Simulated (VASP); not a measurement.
# PPt3 (Pm-3n) in VASP: single point with PBE

Aim: the single point of PPt3 with PBE.

All numbers are computed with VASP 6.6.1; they aren't measurements. Logs are shortened: lines on timing, memory, paths and dates and some standing lists are left out, and cuts for length are marked.

## 1. The cell of the first run

Symmetry: Pm-3n, No. 223, cubic system. The conventional cell has a = 4.941 Å, b = 4.941 Å, c = 4.941 Å, α = 90.00°, β = 90.00°, γ = 90.00°. Pt (site symmetry -4m2) has 10 Pt at 2.47 to 3.03 Å and 4 P at 2.76 Å within 3.3 Å. Within 3.6 Å of P (site symmetry m-3) lie 12 Pt at 2.76 Å.

## 2. Single point, PBE

INCAR

```
SYSTEM = PPt3
  ALGO = Normal
  EDIFF = 1E-6
  ENCUT = 500
  GGA = PE
  GGA_COMPAT = .False.
  ISIF = 2
  ISMEAR = 1
  LASPH = .True.
  LCHARG = .True.
  LELF = .True.
  LREAL = .False.
  LVHAR = .True.
  LWAVE = .False.
  NBANDS = 45
  NELM = 120
  PREC = Accurate
  SIGMA = 0.0112
```

KPOINTS

```
k-points
0
Gamma
  5 5 5
  0 0 0
```

POSCAR

```
PPt3
1.0
    4.9414130000      0.0000000000      0.0000000000
    0.0000000000      4.9414130000      0.0000000000
    0.0000000000      0.0000000000      4.9414130000
Pt P
6 2
Direct
    0.2500000000      0.0000000000      0.5000000000
    0.5000000000      0.7500000000      0.0000000000
    0.7500000000      0.0000000000      0.5000000000
    0.5000000000      0.2500000000      0.0000000000
    0.0000000000      0.5000000000      0.7500000000
    0.0000000000      0.5000000000      0.2500000000
    0.0000000000      0.0000000000      0.0000000000
    0.5000000000      0.5000000000      0.5000000000
```

Potentials or basis: VASP PAW PBE potentials, release 64 (Pt, P).

Started as:

```
$ cat potpaw_PBE.64/Pt/POTCAR potpaw_PBE.64/P/POTCAR > POTCAR
$ mpirun -np 1 vasp_std > vasp.out
```

OUTCAR:

```text
SYSTEM = PPt3
   EDIFF = 1E-6
   ENCUT = 500
   GGA = PE
   ISIF = 2
   ISMEAR = 1
   LASPH = .True.
   LREAL = .False.
   NELM = 120
   PREC = Accurate

 ion  position               nearest neighbor table
   1  0.250  0.000  0.500-   3 2.47   3 2.47   8 2.76   7 2.76   8 2.76   7 2.76   4 3.03   2 3.03
                             4 3.03   5 3.03   5 3.03   6 3.03   6 3.03   2 3.03
   2  0.500  0.750  0.000-   4 2.47   4 2.47   8 2.76   8 2.76   7 2.76   7 2.76   1 3.03   1 3.03
                             3 3.03   5 3.03   6 3.03   5 3.03   6 3.03   3 3.03
   3  0.750  0.000  0.500-   1 2.47   1 2.47   8 2.76   7 2.76   8 2.76   7 2.76   4 3.03   2 3.03
                             4 3.03   5 3.03   5 3.03   6 3.03   6 3.03   2 3.03
   4  0.500  0.250  0.000-   2 2.47   2 2.47   8 2.76   8 2.76   7 2.76   7 2.76   3 3.03   1 3.03
                             3 3.03   5 3.03   6 3.03   5 3.03   6 3.03   1 3.03
   5  0.000  0.500  0.750-   6 2.47   6 2.47   8 2.76   7 2.76   7 2.76   8 2.76   3 3.03   4 3.03
                             1 3.03   3 3.03   1 3.03   2 3.03   4 3.03   2 3.03
   6  0.000  0.500  0.250-   5 2.47   5 2.47   8 2.76   7 2.76   7 2.76   8 2.76   3 3.03   4 3.03
                             1 3.03   3 3.03   1 3.03   2 3.03   4 3.03   2 3.03
   7  0.000  0.000  0.000-   1 2.76   2 2.76   3 2.76   4 2.76   5 2.76   6 2.76   1 2.76   3 2.76
                             5 2.76   6 2.76   2 2.76   4 2.76
   8  0.500  0.500  0.500-   1 2.76   2 2.76   3 2.76   4 2.76   5 2.76   6 2.76   2 2.76   4 2.76
                             1 2.76   3 2.76   5 2.76   6 2.76

  LATTYP: Found a simple cubic cell.
 ALAT       =     4.9414130000

  Lattice vectors:

 A1 = (   4.9414130000,   0.0000000000,   0.0000000000)
 A2 = (   0.0000000000,   4.9414130000,   0.0000000000)
 A3 = (   0.0000000000,   0.0000000000,   4.9414130000)

Analysis of symmetry for initial positions (statically):
=====================================================================
 Subroutine PRICEL returns:
 Original cell was already a primitive cell.

 Routine SETGRP: Setting up the symmetry group for a
 simple cubic supercell.

 Subroutine GETGRP returns: Found 48 space group operations
 (whereof 24 operations were pure point group operations)
 out of a pool of 48 trial point group operations.

The static configuration has the point symmetry T_h .
 The point group associated with its full space group is O_h .

Analysis of symmetry for dynamics (positions and initial velocities):
=====================================================================
 Subroutine PRICEL returns:
 Original cell was already a primitive cell.

 Routine SETGRP: Setting up the symmetry group for a
 simple cubic supercell.

 Subroutine GETGRP returns: Found 48 space group operations
 (whereof 24 operations were pure point group operations)
 out of a pool of 48 trial point group operations.

The dynamic configuration has the point symmetry T_h .
 The point group associated with its full space group is O_h .

 Subroutine INISYM returns: Found 48 space group operations
 (whereof 24 operations are pure point group operations),
 and found     1 'primitive' translations

----------------------------------------------------------------------------------------

                                     Primitive cell

  volume of cell :     120.6573

  direct lattice vectors                    reciprocal lattice vectors
     4.941413000  0.000000000  0.000000000     0.202371265  0.000000000  0.000000000
     0.000000000  4.941413000  0.000000000     0.000000000  0.202371265  0.000000000
     0.000000000  0.000000000  4.941413000     0.000000000  0.000000000  0.202371265

  length of vectors
     4.941413000  4.941413000  4.941413000     0.202371265  0.202371265  0.202371265

  position of ions in fractional coordinates (direct lattice)
     0.250000000  0.000000000  0.500000000
     0.500000000  0.750000000  0.000000000
     0.750000000  0.000000000  0.500000000
     0.500000000  0.250000000  0.000000000
     0.000000000  0.500000000  0.750000000
     0.000000000  0.500000000  0.250000000
     0.000000000  0.000000000  0.000000000
     0.500000000  0.500000000  0.500000000

  ion indices of the primitive-cell ions
   primitive index   ion index
                 1           1
                 2           2
                 3           3
                 4           4
                 5           5
                 6           6
                 7           7
                 8           8

----------------------------------------------------------------------------------------

 KPOINTS: k-points

Automatic generation of k-mesh.
 Grid dimensions read from file:
 generate k-points for:    5    5    5

 Generating k-lattice:

  Cartesian coordinates                     Fractional coordinates (reciprocal lattice)
     0.040474253  0.000000000  0.000000000     0.200000000  0.000000000  0.000000000
     0.000000000  0.040474253  0.000000000     0.000000000  0.200000000  0.000000000
     0.000000000  0.000000000  0.040474253     0.000000000  0.000000000  0.200000000

  Length of vectors
     0.040474253  0.040474253  0.040474253

  Shift w.r.t. Gamma in fractional coordinates (k-lattice)
     0.000000000  0.000000000  0.000000000

 Subroutine IBZKPT returns following result:
 ===========================================

 Found     10 irreducible k-points:

 Following reciprocal coordinates:
            Coordinates               Weight
  0.000000  0.000000  0.000000      1.000000
  0.200000  0.000000  0.000000      6.000000
  0.400000  0.000000  0.000000      6.000000
  0.200000  0.200000  0.000000     12.000000
  0.400000  0.200000  0.000000     24.000000
  0.400000  0.400000  0.000000     12.000000
  0.200000  0.200000  0.200000      8.000000
  0.400000  0.200000  0.200000     24.000000
  0.400000  0.400000  0.200000     24.000000
  0.400000  0.400000  0.400000      8.000000
   k-points           NKPTS =     10   k-points in BZ     NKDIM =     10   number of bands    NBANDS=     45
   number of dos      NEDOS =    301   number of ions     NIONS =      8
   total plane-waves  NPLWV =  46656
   dimension x,y,z NGX =    36 NGY =   36 NGZ =   36
   dimension x,y,z NGXF=    72 NGYF=   72 NGZF=   72
   ions per type =               6   2
   NGX,Y,Z   is equivalent  to a cutoff of  12.11, 12.11, 12.11 a.u.
   NGXF,Y,Z  is equivalent  to a cutoff of  24.22, 24.22, 24.22 a.u.
 SYSTEM =  PPt3
   PREC   = accura    normal or accurate (medium, high low for compatibility)
   ISTART =      0    job   : 0-new  1-cont  2-samecut
   ICHARG =      2    charge: 1-file 2-atom 10-const
   ISPIN  =      1    spin polarized calculation?
   LNONCOLLINEAR =      F non collinear calculations
   LSORBIT =      F    spin-orbit coupling
   LASPH  =      T    aspherical Exc in radial PAW
   ENCUT  =  500.0 eV  36.75 Ry    6.06 a.u.   9.01  9.01  9.01*2*pi/ulx,y,z
   NELM   =    120;   NELMIN=  2; NELMDL= -5     # of ELM steps
   EDIFF  = 0.1E-05   stopping-criterion for ELM
   LREAL  =      F    real-space projection
   EDIFFG = 0.1E-04   stopping-criterion for IOM
   NSW    =      0    number of steps for IOM
   IBRION =     -1    ionic relax: 0-MD 1-quasi-New 2-CG
   NFREE  =      0    steps in history (QN), initial steepest desc. (CG)
   ISIF   =      2    stress and relaxation
   ISYM   =      2    0-nonsym 1-usesym 2-fastsym
   POTIM  = 0.5000    time-step for ionic-motion
   TEBEG  =    0.0;   TEEND  =   0.0 temperature during run
   PSTRESS=    0.0 pullay stress
   NELECT =      70.0000    total number of electrons
   NUPDOWN=      -1.0000    fix difference up-down
   EMIN   =  10.00;   EMAX   =-10.00  energy-range for DOS
   EFERMI =   0.00;   METHOD = LEGACY
   ISMEAR =     1;   SIGMA  =   0.01  broadening in eV -4-tet -1-fermi 0-gaus
   EFERMI_NEDOS =   21; number of points for ismear=-14 and -15
   IALGO  =     38    algorithm
   IMIX   =      4    mixing-type and parameters
     AMIX     =   0.40;   BMIX     =  1.00
     AMIX_MAG =   1.60;   BMIX_MAG =  1.00
  volume/ion in A,a.u.               =      15.08       101.78
  Fermi-wavevector in a.u.,A,eV,Ry     =   1.365389  2.580211 25.365161  1.864287
  Thomas-Fermi vector in A             =   2.491622
   LORBIT       =      0    0 simple, 1 ext, 2 COOP (PROOUT), +10 PAW based schemes
   GGA     = PE    functional components
   LHFCALC =     F    Hartree Fock is set to
   AEXX    =    0.0000 exact exchange contribution
   IVDW    =     0    specifies the selected vdW correction
   LEPSILON=     F    determine dielectric tensor
   LRPA    =     F    only Hartree local field effects (RPA)
 non-spin polarized calculation
 Methfessel and Paxton  Order N= 1 SIGMA  =   0.01
  energy-cutoff  :      500.00
  volume of cell :      120.66
 maximum number of plane-waves:      3084
   NGX = 19   NGY = 19   NGZ = 19

 number of electron      69.9999987 magnetization

 Free energy of the ion-electron system (eV)
  ---------------------------------------------------
  ext. energy  EPLUGINS =         0.00000000
  ---------------------------------------------------
  free energy    TOTEN  =       -44.06230697 eV

  energy without entropy =      -44.06211358  energy(sigma->0) =      -44.06224251

 E-fermi :  10.6226     XC(G=0): -12.9160

 val. band max:       10.6179872253   @ k =   0.0000   0.0000   0.0000
 cond. band min:      10.6288448398   @ k =   0.4000   0.4000   0.2000
 fundamental gap:      0.0108576145
 Fermi energy:        10.6225704892

 k-point     1 :       0.0000    0.0000    0.0000
  band No.  band energies     occupation
      1      -2.2838      2.00000
      2      -0.7128      2.00000
      3       3.8498      2.00000
      4       3.8498      2.00000
      5       4.1752      2.00000
      6       4.1752      2.00000
[... 37 lines left out ...]
     44      17.3948      0.00000
     45      17.3948      0.00000
[... 391 lines left out ...]
      5       3.8115      2.00000
      6       4.5559      2.00000
[... 37 lines left out ...]
     44      15.7611      0.00000
     45      18.1135      0.00000

------------------------ aborting loop because EDIFF is reached ----------------------------------------

  FORCE on cell =-STRESS in cart. coord.  units (eV):
  Direction    XX          YY          ZZ          XY          YZ          ZX
  --------------------------------------------------------------------------------------
  -------------------------------------------------------------------------------------
  Total        8.4765788      8.4765788      8.4765788      0.0000000      0.0000000     -0.0000000
  in kB      112.5583515    112.5583515    112.5583515      0.0000000      0.0000000     -0.0000000
  external PRESSURE =     112.5583515 kB  Pullay stress =       0.0000000 kB

 VOLUME and BASIS-vectors are now :
 -----------------------------------------------------------------------------
  energy-cutoff  :      500.00
  volume of cell :      120.66
      direct lattice vectors                 reciprocal lattice vectors
     4.941413000  0.000000000  0.000000000     0.202371265  0.000000000  0.000000000
     0.000000000  4.941413000  0.000000000     0.000000000  0.202371265  0.000000000
     0.000000000  0.000000000  4.941413000     0.000000000  0.000000000  0.202371265

 POSITION                                       TOTAL-FORCE (eV/Angst)
 -----------------------------------------------------------------------------------
      1.23535      0.00000      2.47071         0.000000      0.000000     -0.000000
      2.47071      3.70606      0.00000        -0.000000      0.000000      0.000000
      3.70606      0.00000      2.47071        -0.000000     -0.000000      0.000000
      2.47071      1.23535      0.00000         0.000000     -0.000000      0.000000
      0.00000      2.47071      3.70606        -0.000000      0.000000      0.000000
      0.00000      2.47071      1.23535         0.000000     -0.000000     -0.000000
      0.00000      0.00000      0.00000        -0.000000     -0.000000      0.000000
      2.47071      2.47071      2.47071        -0.000000     -0.000000      0.000000
 -----------------------------------------------------------------------------------
    total drift:                                0.000000      0.000000     -0.000000

  FREE ENERGIE OF THE ION-ELECTRON SYSTEM (eV)
  ---------------------------------------------------
  free  energy   TOTEN  =       -44.0623069695 eV

  energy  without entropy=      -44.0621135832  energy(sigma->0) =      -44.06224251
```

Wall time 43 s (1 thread of Intel Xeon (Emerald Rapids), shared host); peak memory 0.21 GiB.

What came out:

```yaml
Free_energy: -44.0623 eV
Pressure: 11.3 GPa
Band_gap_on_the_k_mesh: zero (bands 35 and 36 overlap by 0.69 eV)
```

Levels at points of the mesh, in eV from the Fermi level:
| k point | band 33 | band 34 | band 35 | band 36 | band 37 | band 38 |
| --- | --- | --- | --- | --- | --- | --- |
| (0.00, 0.00, 0.00) | -0.35 | 0.00 | 0.00 | 1.22 | 1.22 | 1.22 |

Caveat: the cell stands under pressure; spin-orbit coupling is left out, which moves the levels of the heavy elements.
